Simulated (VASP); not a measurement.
Here is a VASP 6.6.1 calculation.

The input INCAR:

```
PREC = Accurate ; ENCUT = 400
EDIFF = 1E-6 ; ISMEAR = -1
SIGMA = 0.01 ; LREAL = Auto
LASPH = T ; NELM = 120
ALGO = Normal ; ISIF = 2
LWAVE = F ; LCHARG = F
GGA = PE ; NELECT = 278.0
NBANDS = 158 ; GGA_COMPAT = F
```

Contents of KPOINTS:

```
Automatic mesh
0
Gamma
  1 1 1
  0.25 0.25 0.25
```

POSCAR

```
InGa14As16
1.0
   -5.6649742000      5.6649742000     -5.6649742000
    5.6649742000      5.6649742000      5.6649742000
    5.6649742000     -5.6649742000     -5.6649742000
In Ga As
1 14 16
Direct
    0.0159494989      0.0157087211      0.0157511750
   -0.0024883608      0.2517481898      0.7347787215
   -0.0030399079      0.4867770625      0.4994839164
    0.0134204495      0.7565117419      0.2647265366
    0.2524246271     -0.0029676216      0.7350546274
    0.2538629390      0.4907709024      0.2494144634
    0.2519601060      0.7476041992     -0.0003641676
    0.4871396413     -0.0033564142      0.4995921252
    0.4912921757      0.2534108628      0.2493784526
    0.5031896703      0.5029895811     -0.0108905174
    0.4994766790      0.7376915326      0.7504212464
    0.7568714964      0.0126855829      0.2647067660
    0.7478898139      0.2513419214     -0.0004203020
    0.7383735305      0.4990483452      0.7508528459
    0.7497561948      0.7491766688      0.4971860243
    0.0033031042      0.0027993067      0.7395426443
    0.0262855566      0.2500517125      0.4976346582
    0.0024080427      0.4976242434      0.2521610778
   -0.0000965583      0.7374749385      0.0019782085
    0.2504886077      0.0259490149      0.4978174481
    0.2691535647      0.2686544451      0.2998725925
    0.2515410397      0.4966099404     -0.0021913604
    0.2483617666      0.7468348223      0.7466775400
    0.4981474585      0.0019872112      0.2522309810
    0.4971116197      0.2512548954     -0.0021444052
    0.4720709937      0.4714751393      0.7215475933
    0.5007151665      0.7511189548      0.5013092557
    0.7376380461     -0.0007274526      0.0019072461
    0.7474247632      0.2478017464      0.7467171695
    0.7515138374      0.5001826840      0.5015019309
    0.7517013935      0.7511377545      0.2480055425
```

Potentials or basis: VASP PAW PBE potentials, release 64 (In_d, Ga_d, As).

The run is started by

```sh
$ cat potpaw_PBE.64/In_d/POTCAR potpaw_PBE.64/Ga_d/POTCAR potpaw_PBE.64/As/POTCAR > POTCAR
$ mpirun -np 1 vasp_std > vasp.out
```

**Question.** What does it give for the largest force?

**Answer.** 0.031 eV/Å.

Forces on the atoms (eV/Å):
```
In   0.004 -0.003 -0.009
Ga   0.007 -0.010  0.003
Ga   0.005  0.012 -0.003
Ga  -0.008 -0.016 -0.004
Ga  -0.004 -0.009  0.003
Ga  -0.001  0.006 -0.001
Ga  -0.012 -0.010 -0.005
Ga  -0.003  0.017 -0.007
Ga   0.002  0.004  0.001
Ga   0.002  0.008 -0.015
Ga   0.003 -0.003  0.004
Ga   0.009 -0.009  0.009
Ga   0.005 -0.002  0.010
Ga  -0.011  0.001  0.000
Ga  -0.002  0.011  0.006
As  -0.003 -0.015 -0.002
As  -0.025  0.013 -0.012
As   0.004  0.001 -0.008
As   0.016  0.007  0.005
As   0.015  0.008  0.024
As   0.018 -0.013 -0.020
As   0.006  0.006  0.011
As  -0.006  0.001  0.008
As   0.010 -0.002 -0.002
As  -0.005  0.010  0.000
As  -0.015 -0.016  0.020
As   0.004 -0.008  0.002
As  -0.010  0.010 -0.015
As  -0.003  0.004  0.005
As  -0.003 -0.006 -0.005
As   0.002  0.005 -0.002
```

Caveat: the k points lie up to 0.78 Å⁻¹ apart; the cell carries a net charge on a neutralising background, which shifts energy and pressure.

Time and hardware: the PBE single point behind this (31 atoms in its input) took 3.5 min (wall time) on one MPI rank of Intel Xeon 8259CL. The host was shared, so the time is rough.
